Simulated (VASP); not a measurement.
# SnTe (Fm-3m) in VASP: single point with LDA

Aim: the single point of SnTe with LDA.

Everything below comes from runs of VASP 6.6.1. Logs are shortened: lines on timing, memory, paths and dates and some standing lists are left out, and cuts for length are marked.

**1. The cell of the first run**

The structure is cubic, space group Fm-3m (No. 225). The conventional cell has a = 6.302 Å, b = 6.302 Å, c = 6.302 Å, α = 90.00°, β = 90.00°, γ = 90.00°. Within 4.1 Å of Sn (site symmetry m-3m) lie 6 Te at 3.15 Å. Within 4.1 Å of Te (site symmetry m-3m) lie 6 Sn at 3.15 Å.

**2. Single point, LDA**

INCAR

```
ALGO = Normal ; EDIFF = 1E-6
ENCUT = 500 ; GGA = CA
GGA_COMPAT = False ; ISIF = 2
ISMEAR = 0 ; LASPH = True
LCHARG = False ; LREAL = False
LWAVE = False ; NBANDS = 17
NELM = 120 ; PREC = Accurate
SIGMA = 0.01
```

KPOINTS

```
k-points
0
Gamma
  4 4 4
```

POSCAR

```
SnTe
1.0
    0.0000000000      3.1508500000      3.1508500000
    3.1508500000      0.0000000000      3.1508500000
    3.1508500000      3.1508500000      0.0000000000
Sn Te
1 1
Direct
    0.0000000000      0.0000000000      0.0000000000
    0.5000000000      0.5000000000      0.5000000000
```

Potentials or basis: VASP PAW LDA potentials, release 64 (Sn_d, Te).

Started as:

```sh
$ cat potpaw_LDA.64/Sn_d/POTCAR potpaw_LDA.64/Te/POTCAR > POTCAR
$ mpirun -np 1 vasp_std > vasp.out
```

OUTCAR:

```text
EDIFF = 1E-6
   ENCUT = 500
   GGA = CA
   ISIF = 2
   ISMEAR = 0
   LASPH = True
   LREAL = False
   NELM = 120
   PREC = Accurate

 ion  position               nearest neighbor table
   1  0.000  0.000  0.000-   2 3.15   2 3.15   2 3.15   2 3.15   2 3.15   2 3.15
   2  0.500  0.500  0.500-   1 3.15   1 3.15   1 3.15   1 3.15   1 3.15   1 3.15

  LATTYP: Found a face centered cubic cell.
 ALAT       =     6.3017000000

  Lattice vectors:

 A1 = (   0.0000000000,   3.1508500000,   3.1508500000)
 A2 = (   3.1508500000,   0.0000000000,   3.1508500000)
 A3 = (   3.1508500000,   3.1508500000,   0.0000000000)

Analysis of symmetry for initial positions (statically):
=====================================================================
 Subroutine PRICEL returns:
 Original cell was already a primitive cell.

 Routine SETGRP: Setting up the symmetry group for a
 face centered cubic supercell.

 Subroutine GETGRP returns: Found 48 space group operations
 (whereof 48 operations were pure point group operations)
 out of a pool of 48 trial point group operations.

The static configuration has the point symmetry O_h .

Analysis of symmetry for dynamics (positions and initial velocities):
=====================================================================
 Subroutine PRICEL returns:
 Original cell was already a primitive cell.

 Routine SETGRP: Setting up the symmetry group for a
 face centered cubic supercell.

 Subroutine GETGRP returns: Found 48 space group operations
 (whereof 48 operations were pure point group operations)
 out of a pool of 48 trial point group operations.

The dynamic configuration has the point symmetry O_h .

 Subroutine INISYM returns: Found 48 space group operations
 (whereof 48 operations are pure point group operations),
 and found     1 'primitive' translations

----------------------------------------------------------------------------------------

                                     Primitive cell

  volume of cell :      62.5624

  direct lattice vectors                    reciprocal lattice vectors
     0.000000000  3.150850000  3.150850000    -0.158687338  0.158687338  0.158687338
     3.150850000  0.000000000  3.150850000     0.158687338 -0.158687338  0.158687338
     3.150850000  3.150850000  0.000000000     0.158687338  0.158687338 -0.158687338

  length of vectors
     4.455974803  4.455974803  4.455974803     0.274854533  0.274854533  0.274854533

  position of ions in fractional coordinates (direct lattice)
     0.000000000  0.000000000  0.000000000
     0.500000000  0.500000000  0.500000000

  ion indices of the primitive-cell ions
   primitive index   ion index
                 1           1
                 2           2

----------------------------------------------------------------------------------------

 KPOINTS: k-points

Automatic generation of k-mesh.
 Grid dimensions read from file:
 generate k-points for:    4    4    4

 Generating k-lattice:

  Cartesian coordinates                     Fractional coordinates (reciprocal lattice)
    -0.039671835  0.039671835  0.039671835     0.250000000  0.000000000  0.000000000
     0.039671835 -0.039671835  0.039671835     0.000000000  0.250000000  0.000000000
     0.039671835  0.039671835 -0.039671835     0.000000000  0.000000000  0.250000000

  Length of vectors
     0.068713633  0.068713633  0.068713633

  Shift w.r.t. Gamma in fractional coordinates (k-lattice)
     0.000000000  0.000000000  0.000000000

 Subroutine IBZKPT returns following result:
 ===========================================

 Found      8 irreducible k-points:

 Following reciprocal coordinates:
            Coordinates               Weight
  0.000000  0.000000  0.000000      1.000000
  0.250000  0.000000  0.000000      8.000000
  0.500000  0.000000  0.000000      4.000000
  0.250000  0.250000  0.000000      6.000000
  0.500000  0.250000  0.000000     24.000000
 -0.250000  0.250000  0.000000     12.000000
  0.500000  0.500000  0.000000      3.000000
 -0.250000  0.500000  0.250000      6.000000
   k-points           NKPTS =      8   k-points in BZ     NKDIM =      8   number of bands    NBANDS=     17
   number of dos      NEDOS =    301   number of ions     NIONS =      2
   total plane-waves  NPLWV =  32768
   dimension x,y,z NGX =    32 NGY =   32 NGZ =   32
   dimension x,y,z NGXF=    64 NGYF=   64 NGZF=   64
   ions per type =               1   1
   NGX,Y,Z   is equivalent  to a cutoff of  11.94, 11.94, 11.94 a.u.
   NGXF,Y,Z  is equivalent  to a cutoff of  23.88, 23.88, 23.88 a.u.
 SYSTEM =  unknown system
   PREC   = accura    normal or accurate (medium, high low for compatibility)
   ISTART =      0    job   : 0-new  1-cont  2-samecut
   ICHARG =      2    charge: 1-file 2-atom 10-const
   ISPIN  =      1    spin polarized calculation?
   LNONCOLLINEAR =      F non collinear calculations
   LSORBIT =      F    spin-orbit coupling
   LASPH  =      T    aspherical Exc in radial PAW
   ENCUT  =  500.0 eV  36.75 Ry    6.06 a.u.   8.12  8.12  8.12*2*pi/ulx,y,z
   NELM   =    120;   NELMIN=  2; NELMDL= -5     # of ELM steps
   EDIFF  = 0.1E-05   stopping-criterion for ELM
   LREAL  =      F    real-space projection
   EDIFFG = 0.1E-04   stopping-criterion for IOM
   NSW    =      0    number of steps for IOM
   IBRION =     -1    ionic relax: 0-MD 1-quasi-New 2-CG
   NFREE  =      0    steps in history (QN), initial steepest desc. (CG)
   ISIF   =      2    stress and relaxation
   ISYM   =      2    0-nonsym 1-usesym 2-fastsym
   POTIM  = 0.5000    time-step for ionic-motion
   TEBEG  =    0.0;   TEEND  =   0.0 temperature during run
   PSTRESS=    0.0 pullay stress
   NELECT =      20.0000    total number of electrons
   NUPDOWN=      -1.0000    fix difference up-down
   EMIN   =  10.00;   EMAX   =-10.00  energy-range for DOS
   EFERMI =   0.00;   METHOD = LEGACY
   ISMEAR =     0;   SIGMA  =   0.01  broadening in eV -4-tet -1-fermi 0-gaus
   EFERMI_NEDOS =   21; number of points for ismear=-14 and -15
   IALGO  =     38    algorithm
   IMIX   =      4    mixing-type and parameters
     AMIX     =   0.40;   BMIX     =  1.00
     AMIX_MAG =   1.60;   BMIX_MAG =  1.00
  volume/ion in A,a.u.               =      31.28       211.10
  Fermi-wavevector in a.u.,A,eV,Ry     =   1.119387  2.115336 17.048485  1.253028
  Thomas-Fermi vector in A             =   2.256026
   LORBIT       =      0    0 simple, 1 ext, 2 COOP (PROOUT), +10 PAW based schemes
   GGA     = CA    functional components
   LHFCALC =     F    Hartree Fock is set to
   AEXX    =    0.0000 exact exchange contribution
   IVDW    =     0    specifies the selected vdW correction
   LEPSILON=     F    determine dielectric tensor
   LRPA    =     F    only Hartree local field effects (RPA)
 non-spin polarized calculation
 Gauss-broadening in eV      SIGMA  =   0.01
  energy-cutoff  :      500.00
  volume of cell :       62.56
 maximum number of plane-waves:      1639
   NGX = 17   NGY = 17   NGZ = 17

 number of electron      20.0000011 magnetization

 Free energy of the ion-electron system (eV)
  ---------------------------------------------------
  ext. energy  EPLUGINS =         0.00000000
  ---------------------------------------------------
  free energy    TOTEN  =        -8.82759165 eV

  energy without entropy =       -8.82759165  energy(sigma->0) =       -8.82759165

 E-fermi :   6.7287     XC(G=0):  -9.7527

 val. band max:        6.6678979570   @ k =   0.5000   0.0000   0.0000
 cond. band min:       6.7763162162   @ k =   0.5000   0.0000   0.0000
 fundamental gap:      0.1084182592
 Fermi energy:         6.7287033296

 k-point     1 :       0.0000    0.0000    0.0000
  band No.  band energies     occupation
      1     -15.1098      2.00000
      2     -15.1098      2.00000
      3     -15.0990      2.00000
      4     -15.0990      2.00000
      5     -15.0990      2.00000
      6      -6.1129      2.00000
      7       1.9115      2.00000
      8       4.5854      2.00000
      9       4.5854      2.00000
     10       4.5854      2.00000
     11      10.0016      0.00000
     12      10.0016      0.00000
     13      10.0016      0.00000
     14      11.5034      0.00000
     15      11.5034      0.00000
     16      11.5034      0.00000
     17      13.4991      0.00000

 k-point     2 :       0.2500    0.0000    0.0000
  band No.  band energies     occupation
      1     -15.1121      2.00000
      2     -15.1121      2.00000
      3     -15.0982      2.00000
      4     -15.0958      2.00000
      5     -15.0958      2.00000
      6      -5.6131      2.00000
      7      -0.0190      2.00000
      8       4.6969      2.00000
      9       4.6969      2.00000
     10       5.7255      2.00000
     11       8.2586      0.00000
     12       8.2586      0.00000
     13       8.3012      0.00000
     14      11.8254      0.00000
     15      12.7049      0.00000
     16      12.7049      0.00000
     17      16.5151      0.00000

 k-point     3 :       0.5000    0.0000    0.0000
  band No.  band energies     occupation
      1     -15.1148      2.00000
      2     -15.1148      2.00000
      3     -15.0974      2.00000
      4     -15.0922      2.00000
      5     -15.0922      2.00000
      6      -4.8381      2.00000
      7      -1.6630      2.00000
      8       4.9370      2.00000
      9       4.9370      2.00000
     10       6.6679      2.00000
     11       6.7763      0.00000
     12       7.0569      0.00000
     13       7.0569      0.00000
     14      14.4428      0.00000
     15      15.4203      0.00000
     16      15.5624      0.00000
     17      15.5624      0.00000

 k-point     4 :       0.2500    0.2500    0.0000
  band No.  band energies     occupation
      1     -15.1180      2.00000
      2     -15.1074      2.00000
      3     -15.1010      2.00000
      4     -15.0936      2.00000
      5     -15.0936      2.00000
      6      -5.4563      2.00000
      7       0.2883      2.00000
      8       3.6745      2.00000
      9       3.6745      2.00000
     10       4.6698      2.00000
     11       8.6951      0.00000
     12       9.7270      0.00000
     13      10.5291      0.00000
     14      10.5291      0.00000
     15      14.3210      0.00000
     16      14.3210      0.00000
     17      14.3270      0.00000

 k-point     5 :       0.5000    0.2500    0.0000
  band No.  band energies     occupation
      1     -15.1209      2.00000
      2     -15.1096      2.00000
      3     -15.0988      2.00000
      4     -15.0918      2.00000
      5     -15.0904      2.00000
      6      -4.7117      2.00000
      7      -0.9552      2.00000
      8       2.5935      2.00000
      9       3.6637      2.00000
     10       4.2349      2.00000
     11       9.3168      0.00000
     12       9.3237      0.00000
     13      10.7490      0.00000
     14      10.9479      0.00000
     15      15.2296      0.00000
     16      15.8809      0.00000
     17      16.7517      0.00000

 k-point     6 :      -0.2500    0.2500    0.0000
  band No.  band energies     occupation
      1     -15.1152      2.00000
      2     -15.1136      2.00000
      3     -15.0959      2.00000
      4     -15.0939      2.00000
      5     -15.0933      2.00000
      6      -4.9544      2.00000
      7      -0.9123      2.00000
      8       2.6343      2.00000
      9       4.7336      2.00000
     10       5.6826      2.00000
     11       7.6106      0.00000
     12       7.8359      0.00000
     13      10.8086      0.00000
     14      12.6315      0.00000
     15      13.1248      0.00000
     16      14.6040      0.00000
     17      15.6328      0.00000

 k-point     7 :       0.5000    0.5000    0.0000
  band No.  band energies     occupation
      1     -15.1277      2.00000
      2     -15.1050      2.00000
      3     -15.1029      2.00000
      4     -15.0879      2.00000
      5     -15.0879      2.00000
      6      -4.5410      2.00000
      7       0.1602      2.00000
      8       1.1519      2.00000
      9       2.9879      2.00000
     10       2.9879      2.00000
     11       8.9029      0.00000
     12      11.5627      0.00000
     13      11.5627      0.00000
     14      13.0013      0.00000
     15      15.7478      0.00000
     16      17.2389      0.00000
     17      17.7958      0.00000

 k-point     8 :      -0.2500    0.5000    0.2500
  band No.  band energies     occupation
      1     -15.1220      2.00000
      2     -15.1099      2.00000
      3     -15.0956      2.00000
      4     -15.0956      2.00000
      5     -15.0880      2.00000
      6      -4.4519      2.00000
      7      -0.7177      2.00000
      8       1.9016      2.00000
      9       1.9016      2.00000
     10       5.8928      2.00000
     11       7.5166      0.00000
     12      11.3137      0.00000
     13      11.3137      0.00000
     14      12.7189      0.00000
     15      12.7189      0.00000
     16      17.0889      0.00000
     17      17.6089      0.00000

------------------------ aborting loop because EDIFF is reached ----------------------------------------

  FORCE on cell =-STRESS in cart. coord.  units (eV):
  Direction    XX          YY          ZZ          XY          YZ          ZX
  --------------------------------------------------------------------------------------
  -------------------------------------------------------------------------------------
  Total       -0.8521927     -0.8521927     -0.8521927     -0.0000000     -0.0000000      0.0000000
  in kB      -21.8240420    -21.8240420    -21.8240420     -0.0000000     -0.0000000      0.0000000
  external PRESSURE =     -21.8240420 kB  Pullay stress =       0.0000000 kB

 VOLUME and BASIS-vectors are now :
 -----------------------------------------------------------------------------
  energy-cutoff  :      500.00
  volume of cell :       62.56
      direct lattice vectors                 reciprocal lattice vectors
     0.000000000  3.150850000  3.150850000    -0.158687338  0.158687338  0.158687338
     3.150850000  0.000000000  3.150850000     0.158687338 -0.158687338  0.158687338
     3.150850000  3.150850000  0.000000000     0.158687338  0.158687338 -0.158687338

 POSITION                                       TOTAL-FORCE (eV/Angst)
 -----------------------------------------------------------------------------------
      0.00000      0.00000      0.00000        -0.000000     -0.000000     -0.000000
      3.15085      3.15085      3.15085         0.000000      0.000000      0.000000
 -----------------------------------------------------------------------------------
    total drift:                                0.000000     -0.000000     -0.000000

  FREE ENERGIE OF THE ION-ELECTRON SYSTEM (eV)
  ---------------------------------------------------
  free  energy   TOTEN  =        -8.8275916530 eV

  energy  without entropy=       -8.8275916530  energy(sigma->0) =       -8.82759165
```

Run time: 7.1 s. Hardware: 1 thread of AMD EPYC 7R13 (Zen 3), shared host; peak memory 0.12 GiB.

What came out:

| Quantity | Value |
| --- | --- |
| Free energy | -8.8276 eV |
| Pressure | -2.2 GPa |
| Band gap on the k mesh | 0.11 eV, direct |

Caveat: the k points lie up to 0.43 Å⁻¹ apart; spin-orbit coupling is left out, which moves the levels of the heavy elements. A k mesh can miss the band edges.
